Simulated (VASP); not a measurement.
# W3F2 (R-3c) in VASP: further runs

Runs on W3F2. Level: PBE. Tasks: single point.

All numbers are computed with VASP 6.6.1; they aren't measurements. Logs are shortened: lines on timing, memory, paths and dates and some standing lists are left out, and cuts for length are marked.

## (1) The cell of the first run

The structure is trigonal, space group R-3c (No. 167). The conventional cell has a = 5.635 Å, b = 5.635 Å, c = 15.385 Å, α = 90.00°, β = 90.00°, γ = 120.00°. W (site symmetry 2) has 4 F at 2.20 to 2.33 Å and 12 W at 2.99 to 3.39 Å within 3.4 Å. F (site symmetry 3) has 6 W at 2.20 to 2.33 Å within 2.9 Å.

## (2) Single point, PBE

Contents of INCAR:

```
PREC = Accurate ; ENCUT = 520
EDIFF = 1E-7 ; ISMEAR = 0
SIGMA = 0.1 ; LREAL = F
LASPH = T ; NELM = 60
ALGO = Normal ; ISIF = 2
LWAVE = F ; LCHARG = F
GGA = PE ; NBANDS = 67
```

Contents of KPOINTS:

```
Automatic mesh
0
Gamma
  6 6 6
```

Contents of POSCAR:

```
W3F2
1.0
    2.8175504798      1.6267135279      5.1283649864
   -2.8175504798      1.6267135279      5.1283649864
    0.0000000000     -3.2534270560      5.1283649864
W F
6 4
Direct
    0.0562500000      0.4437500000      0.7500000000
    0.7500000000      0.0562500000      0.4437500000
    0.4437500000      0.7500000000      0.0562500000
    0.9437500000      0.5562500000      0.2500000000
    0.2500000000      0.9437500000      0.5562500000
    0.5562500000      0.2500000000      0.9437500000
    0.8521800000      0.8521800000      0.8521800000
    0.6478200000      0.6478200000      0.6478200000
    0.1478200000      0.1478200000      0.1478200000
    0.3521800000      0.3521800000      0.3521800000
```

Potentials or basis: VASP PAW PBE potentials, release 64 (W_sv, F).

The run is started by

```
$ cat potpaw_PBE.64/W_sv/POTCAR potpaw_PBE.64/F/POTCAR > POTCAR
$ mpirun -np 1 vasp_std > vasp.out
```

OUTCAR:

```text
PREC = Accurate
   ENCUT = 520
   EDIFF = 1E-7
   ISMEAR = 0
   LREAL = F
   LASPH = T
   NELM = 60
   ISIF = 2
   GGA = PE

 ion  position               nearest neighbor table
   1  0.056  0.444  0.750-   9 2.20  10 2.20   7 2.33   8 2.33   2 2.99   3 2.99   4 3.10   4 3.10
                             5 3.23   6 3.23   6 3.23   5 3.23   2 3.39   3 3.39   3 3.39   2 3.39
   2  0.750  0.056  0.444-   9 2.20  10 2.20   8 2.33   7 2.33   3 2.99   1 2.99   5 3.10   5 3.10
                             4 3.23   4 3.23   6 3.23   6 3.23   1 3.39   3 3.39   3 3.39   1 3.39
   3  0.444  0.750  0.056-  10 2.20   9 2.20   7 2.33   8 2.33   2 2.99   1 2.99   6 3.10   6 3.10
                             4 3.23   4 3.23   5 3.23   5 3.23   1 3.39   2 3.39   2 3.39   1 3.39
   4  0.944  0.556  0.250-   7 2.20   8 2.20   9 2.33  10 2.33   6 2.99   5 2.99   1 3.10   1 3.10
                             2 3.23   3 3.23   2 3.23   3 3.23   5 3.39   6 3.39   6 3.39   5 3.39
   5  0.250  0.944  0.556-   7 2.20   8 2.20  10 2.33   9 2.33   6 2.99   4 2.99   2 3.10   2 3.10
                             1 3.23   1 3.23   3 3.23   3 3.23   4 3.39   6 3.39   6 3.39   4 3.39
   6  0.556  0.250  0.944-   8 2.20   7 2.20   9 2.33  10 2.33   5 2.99   4 2.99   3 3.10   3 3.10
                             1 3.23   1 3.23   2 3.23   2 3.23   4 3.39   5 3.39   5 3.39   4 3.39
   7  0.852  0.852  0.852-   5 2.20   6 2.20   4 2.20   3 2.33   1 2.33   2 2.33
   8  0.648  0.648  0.648-   6 2.20   5 2.20   4 2.20   2 2.33   1 2.33   3 2.33
   9  0.148  0.148  0.148-   2 2.20   3 2.20   1 2.20   6 2.33   4 2.33   5 2.33
  10  0.352  0.352  0.352-   3 2.20   2 2.20   1 2.20   5 2.33   4 2.33   6 2.33

  LATTYP: Found a trigonal (rhomboedric) cell.
 ALAT       =     6.0732952375
 COS(alpha) =     0.5695481095

  Lattice vectors:

 A1 = (   2.8175504798,   1.6267135279,   5.1283649864)
 A2 = (  -2.8175504798,   1.6267135279,   5.1283649864)
 A3 = (   0.0000000000,  -3.2534270560,   5.1283649864)

Analysis of symmetry for initial positions (statically):
=====================================================================
 Subroutine PRICEL returns:
 Original cell was already a primitive cell.

 Routine SETGRP: Setting up the symmetry group for a
 trigonal (rhombohedral) supercell.

 Subroutine GETGRP returns: Found 12 space group operations
 (whereof  6 operations were pure point group operations)
 out of a pool of 12 trial point group operations.

The static configuration has the point symmetry S_6 .
 The point group associated with its full space group is D_3d.

Analysis of symmetry for dynamics (positions and initial velocities):
=====================================================================
 Subroutine PRICEL returns:
 Original cell was already a primitive cell.

 Routine SETGRP: Setting up the symmetry group for a
 trigonal (rhombohedral) supercell.

 Subroutine GETGRP returns: Found 12 space group operations
 (whereof  6 operations were pure point group operations)
 out of a pool of 12 trial point group operations.

The dynamic configuration has the point symmetry S_6 .
 The point group associated with its full space group is D_3d.

 Subroutine INISYM returns: Found 12 space group operations
 (whereof  6 operations are pure point group operations),
 and found     1 'primitive' translations

----------------------------------------------------------------------------------------

                                     Primitive cell

  volume of cell :     141.0305

  direct lattice vectors                    reciprocal lattice vectors
     2.817550480  1.626713528  5.128364986     0.177459110  0.102456065  0.064997974
    -2.817550480  1.626713528  5.128364986    -0.177459110  0.102456065  0.064997974
     0.000000000 -3.253427056  5.128364986     0.000000000 -0.204912130  0.064997974

  length of vectors
     6.073295237  6.073295237  6.073295238     0.214973760  0.214973760  0.214973760

  position of ions in fractional coordinates (direct lattice)
     0.056250000  0.443750000  0.750000000
     0.750000000  0.056250000  0.443750000
     0.443750000  0.750000000  0.056250000
     0.943750000  0.556250000  0.250000000
     0.250000000  0.943750000  0.556250000
     0.556250000  0.250000000  0.943750000
     0.852180000  0.852180000  0.852180000
     0.647820000  0.647820000  0.647820000
     0.147820000  0.147820000  0.147820000
     0.352180000  0.352180000  0.352180000

  ion indices of the primitive-cell ions
   primitive index   ion index
                 1           1
                 2           2
                 3           3
                 4           4
                 5           5
                 6           6
                 7           7
                 8           8
                 9           9
                10          10

----------------------------------------------------------------------------------------

 KPOINTS: Automatic mesh

Automatic generation of k-mesh.
 Grid dimensions read from file:
 generate k-points for:    6    6    6

 Generating k-lattice:

  Cartesian coordinates                     Fractional coordinates (reciprocal lattice)
     0.029576518  0.017076011  0.010832996     0.166666667  0.000000000  0.000000000
    -0.029576518  0.017076011  0.010832996     0.000000000  0.166666667  0.000000000
     0.000000000 -0.034152022  0.010832996    -0.000000000 -0.000000000  0.166666667

  Length of vectors
     0.035828960  0.035828960  0.035828960

  Shift w.r.t. Gamma in fractional coordinates (k-lattice)
     0.000000000  0.000000000  0.000000000

 Subroutine IBZKPT returns following result:
 ===========================================

 Found     32 irreducible k-points:

 Following reciprocal coordinates:
            Coordinates               Weight
  0.000000  0.000000  0.000000      1.000000
  0.166667  0.000000  0.000000      6.000000
  0.333333  0.000000  0.000000      6.000000
  0.500000 -0.000000  0.000000      3.000000
  0.166667  0.166667  0.000000      6.000000
  0.333333  0.166667 -0.000000     12.000000
[... 16 lines left out ...]
  0.500000  0.500000  0.166667      6.000000
 -0.333333  0.500000  0.166667     12.000000
 [... further k-points ...]
   k-points           NKPTS =     32   k-points in BZ     NKDIM =     32   number of bands    NBANDS=     67
   number of dos      NEDOS =    301   number of ions     NIONS =     10
   total plane-waves  NPLWV = 110592
   dimension x,y,z NGX =    48 NGY =   48 NGZ =   48
   dimension x,y,z NGXF=    96 NGYF=   96 NGZF=   96
   ions per type =               6   4
   NGX,Y,Z   is equivalent  to a cutoff of  13.14, 13.14, 13.14 a.u.
   NGXF,Y,Z  is equivalent  to a cutoff of  26.28, 26.28, 26.28 a.u.
 SYSTEM =  unknown system
   PREC   = accura    normal or accurate (medium, high low for compatibility)
   ISTART =      0    job   : 0-new  1-cont  2-samecut
   ICHARG =      2    charge: 1-file 2-atom 10-const
   ISPIN  =      1    spin polarized calculation?
   LNONCOLLINEAR =      F non collinear calculations
   LSORBIT =      F    spin-orbit coupling
   LASPH  =      T    aspherical Exc in radial PAW
   ENCUT  =  520.0 eV  38.22 Ry    6.18 a.u.  11.29 11.29 11.29*2*pi/ulx,y,z
   NELM   =     60;   NELMIN=  2; NELMDL= -5     # of ELM steps
   EDIFF  = 0.1E-06   stopping-criterion for ELM
   LREAL  =      F    real-space projection
   EDIFFG = 0.1E-05   stopping-criterion for IOM
   NSW    =      0    number of steps for IOM
   IBRION =     -1    ionic relax: 0-MD 1-quasi-New 2-CG
   NFREE  =      0    steps in history (QN), initial steepest desc. (CG)
   ISIF   =      2    stress and relaxation
   ISYM   =      2    0-nonsym 1-usesym 2-fastsym
   POTIM  = 0.5000    time-step for ionic-motion
   TEBEG  =    0.0;   TEEND  =   0.0 temperature during run
   PSTRESS=    0.0 pullay stress
   NELECT =     112.0000    total number of electrons
   NUPDOWN=      -1.0000    fix difference up-down
   EMIN   =  10.00;   EMAX   =-10.00  energy-range for DOS
   EFERMI =   0.00;   METHOD = LEGACY
   ISMEAR =     0;   SIGMA  =   0.10  broadening in eV -4-tet -1-fermi 0-gaus
   EFERMI_NEDOS =   21; number of points for ismear=-14 and -15
   IALGO  =     38    algorithm
   IMIX   =      4    mixing-type and parameters
     AMIX     =   0.40;   BMIX     =  1.00
     AMIX_MAG =   1.60;   BMIX_MAG =  1.00
  volume/ion in A,a.u.               =      14.10        95.17
  Fermi-wavevector in a.u.,A,eV,Ry     =   1.516037  2.864895 31.271205  2.298369
  Thomas-Fermi vector in A             =   2.625481
   LORBIT       =      0    0 simple, 1 ext, 2 COOP (PROOUT), +10 PAW based schemes
   GGA     = PE    functional components
   LHFCALC =     F    Hartree Fock is set to
   AEXX    =    0.0000 exact exchange contribution
   IVDW    =     0    specifies the selected vdW correction
   LEPSILON=     F    determine dielectric tensor
   LRPA    =     F    only Hartree local field effects (RPA)
 non-spin polarized calculation
 Gauss-broadening in eV      SIGMA  =   0.10
  energy-cutoff  :      520.00
  volume of cell :      141.03
 maximum number of plane-waves:      3821
 NGX is ok and might be reduce to    48

 number of electron     112.0000002 magnetization

 Free energy of the ion-electron system (eV)
  ---------------------------------------------------
  ext. energy  EPLUGINS =         0.00000000
  ---------------------------------------------------
  free energy    TOTEN  =       -72.95186001 eV

  energy without entropy =      -72.89503866  energy(sigma->0) =      -72.92344934

 E-fermi :   9.3095     XC(G=0): -12.5149

 val. band max:        9.3075774471   @ k =   0.5000   0.3333  -0.0000
 cond. band min:       9.3100012795   @ k =  -0.3333   0.3333   0.0000
 fundamental gap:      0.0024238323
 Fermi energy:         9.3094726975

 k-point     1 :       0.0000    0.0000    0.0000
  band No.  band energies     occupation
      1     -65.7405      2.00000
      2     -65.7159      2.00000
      3     -65.7120      2.00000
      4     -65.7120      2.00000
      5     -65.7065      2.00000
      6     -65.7065      2.00000
[... 59 lines left out ...]
     66      11.1155      0.00000
     67      11.5374      0.00000
[... 1608 lines left out ...]
     66      10.9400      0.00000
     67      11.0726      0.00000

 [... further k-points ...]

------------------------ aborting loop because EDIFF is reached ----------------------------------------

  FORCE on cell =-STRESS in cart. coord.  units (eV):
  Direction    XX          YY          ZZ          XY          YZ          ZX
  --------------------------------------------------------------------------------------
  -------------------------------------------------------------------------------------
  Total        3.0521953      3.0521953     -2.5756270     -0.0000000      0.0000000      0.0000000
  in kB       34.6744790     34.6744790    -29.2604225     -0.0000000      0.0000000      0.0000000
  external PRESSURE =      13.3628451 kB  Pullay stress =       0.0000000 kB

 VOLUME and BASIS-vectors are now :
 -----------------------------------------------------------------------------
  energy-cutoff  :      520.00
  volume of cell :      141.03
      direct lattice vectors                 reciprocal lattice vectors
     2.817550480  1.626713528  5.128364986     0.177459110  0.102456065  0.064997974
    -2.817550480  1.626713528  5.128364986    -0.177459110  0.102456065  0.064997974
     0.000000000 -3.253427056  5.128364986     0.000000000 -0.204912130  0.064997974

 POSITION                                       TOTAL-FORCE (eV/Angst)
 -----------------------------------------------------------------------------------
     -1.09180     -1.62671      6.41046        -0.287116     -0.000000     -0.000000
      1.95468     -0.13217      6.41046         0.143558     -0.248650     -0.000000
     -0.86287      1.75888      6.41046         0.143558      0.248650     -0.000000
      1.09180      1.62671      8.97464         0.287116     -0.000000     -0.000000
     -1.95468      0.13217      8.97464        -0.143558      0.248650     -0.000000
      0.86287     -1.75888      8.97464        -0.143558     -0.248650     -0.000000
      0.00000     -0.00000     13.11087        -0.000000     -0.000000      2.519883
      0.00000     -0.00000      9.96677        -0.000000      0.000000     -2.519883
      0.00000     -0.00000      2.27422        -0.000000      0.000000     -2.519883
      0.00000     -0.00000      5.41832        -0.000000     -0.000000      2.519883
 -----------------------------------------------------------------------------------
    total drift:                                0.000000     -0.000000     -0.000000

  FREE ENERGIE OF THE ION-ELECTRON SYSTEM (eV)
  ---------------------------------------------------
  free  energy   TOTEN  =       -72.9518600132 eV

  energy  without entropy=      -72.8950386629  energy(sigma->0) =      -72.92344934
```

Wall time 4.3 min (1 thread of Intel Xeon Platinum 8488C (Sapphire Rapids), shared host); peak memory 0.44 GiB.

What came out:

* Free energy: -72.9519 eV
* Pressure: 1.3 GPa
* Largest force: 2.520 eV/Å
* Band gap on the k mesh: zero (bands 56 and 57 overlap by 0.57 eV)

Forces in eV/Å, atoms in the order of the input:
```
W   -0.287  0.000  0.000
W    0.144 -0.249  0.000
W    0.144  0.249  0.000
W    0.287  0.000  0.000
W   -0.144  0.249  0.000
W   -0.144 -0.249  0.000
F    0.000  0.000  2.520
F    0.000  0.000 -2.520
F    0.000  0.000 -2.520
F    0.000  0.000  2.520
```

Levels at points of the mesh, in eV from the Fermi level:
| k point | band 52 | band 53 | band 54 | band 55 | band 56 | band 57 | band 58 | band 59 | band 60 | band 61 |
| --- | --- | --- | --- | --- | --- | --- | --- | --- | --- | --- |
| (0.00, 0.00, 0.00) | -1.21 | -1.15 | -0.80 | -0.80 | -0.52 | -0.32 | -0.32 | -0.25 | 0.41 | 0.41 |
| (0.50, 0.00, 0.00) | -1.08 | -0.73 | -0.73 | 0.04 | 0.04 | 0.27 | 0.27 | 0.57 | 0.57 | 0.73 |
| (0.50, 0.50, 0.00) | -1.16 | -0.88 | -0.32 | -0.14 | -0.02 | 0.45 | 0.45 | 0.49 | 0.55 | 0.75 |
| (0.50, 0.50, 0.50) | -1.43 | -1.03 | -1.03 | 0.17 | 0.17 | 0.17 | 0.17 | 0.23 | 0.23 | 0.91 |

Caveat: the stress differs along the axes, from -3 to 3 GPa; spin-orbit coupling is left out, which moves the levels of the heavy elements; forces of over 1 eV/Å act on the atoms, so gaps and moduli don't describe the material at rest.

[end of part 1 of 2]
